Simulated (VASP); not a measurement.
Set up this calculation in VASP 6.6.1, as the native input.

```yaml
Task: single point
Functional: PBE
Potentials_or_basis: VASP PAW PBE potentials, release 64 (C)
Cutoff: 600 eV
k_mesh: 13 × 13 × 13
Occupations: gaussian, width 0.005 eV
Spin: no spin polarisation
Dipole_correction: no
Further_INCAR_settings: ALGO = Normal; EDIFF = 1e-06; NBANDS = 11
```

The structure of C lies in POSCAR:

```
C
1.0
    0.0000000000      1.7858083451      1.7858083451
    1.7858083451      0.0000000000      1.7858083451
    1.7858083451      1.7858083451      0.0000000000
C
2
Direct
    0.0000000000      0.0000000000      0.0000000000
    0.2500000000      0.2500000000      0.2500000000
```

These files were run (other wordings do the same):

INCAR

```
ALGO = Normal
EDIFF = 1E-6
ENCUT = 600
GGA = PE
GGA_COMPAT = False
ISIF = 2
ISMEAR = 0
LASPH = True
LCHARG = False
LREAL = False
LWAVE = False
NBANDS = 11
NELM = 120
PREC = Accurate
SIGMA = 0.005
```

KPOINTS

```
k-points
0
Gamma
  13 13 13
```

Potentials or basis: VASP PAW PBE potentials, release 64 (C).

The run is started by

```sh
$ cat potpaw_PBE.64/C/POTCAR > POTCAR
$ mpirun -np 1 vasp_std > vasp.out
```

It gave:

- Pressure: 0.0 GPa
- Band gap on the k mesh: 4.13 eV (least direct gap 5.58 eV)

Caveat: an odd mesh through Γ misses points on the zone boundary, where band edges can lie.

Wall time 9.3 s on 1 thread of Intel Xeon 8481C, with other jobs on the host, peak memory 0.12 GiB.
